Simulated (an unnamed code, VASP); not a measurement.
Two plane-wave programs on Mo

```xyz
1
Lattice="2.8245 -0.0181 -0.0484 -1.4279 2.3175 0.0146 -0.0452 -0.0104 2.5373" Properties=species:S:1:pos:R:3 pbc="T T T"
Mo   -0.0226   -0.0052    1.2687
```

Change from the starting cell: cell sheared at random, sigma 0.01, atoms nudged by 0.01 Å.

Alike in both runs: task single point; functional PBEsol-based global hybrid with a share of 0.25 of exact exchange; k mesh 6 × 6 × 5; occupations fermi-dirac, width 0.05 eV; no spin polarisation.

|  | VASP | unnamed code |
| --- | --- | --- |
| version | VASP 6.6.1 | unnamed code |
| potentials or method | VASP PAW PBE potentials, release 64 (Mo_sv) | unnamed-code PAW |
| plane-wave cutoff (eV) | 520 | 420 |
| valence electrons in the cell | 14 | 14 |

```csv
,VASP,unnamed code,unnamed code less VASP
gap on the k mesh at the Fermi level (eV),none,none,-
pressure (GPa),-6.4,-7.0,-0.61
"traceless stress, the component that is largest in VASP (GPa)",11.25,11.57,+0.323
```

VASP's potentials were made for PBE, not for PBEsol-based global hybrid. A gap of «none» marks a metal or a gap that the smearing closes.

The k mesh is coarse, so the values compare programs but aren't converged.

Cost of the runs:

|  | VASP | unnamed code |
| --- | --- | --- |
| wall time | not given | 63 s |
| run on | 1 core | 2 threads |
| processor | Intel Xeon 8259CL | AMD EPYC 7R13 (Zen 3) |
| GPUs | none | 1 NVIDIA H100 GPU |
| launch command | `mpirun -np 1 vasp_std > vasp.out` | not recorded |

Each time is that of a single run on a shared host, so it is rough. A time includes anything else that the run computed. The unnamed code was a development build. These times show the scale of the cost.
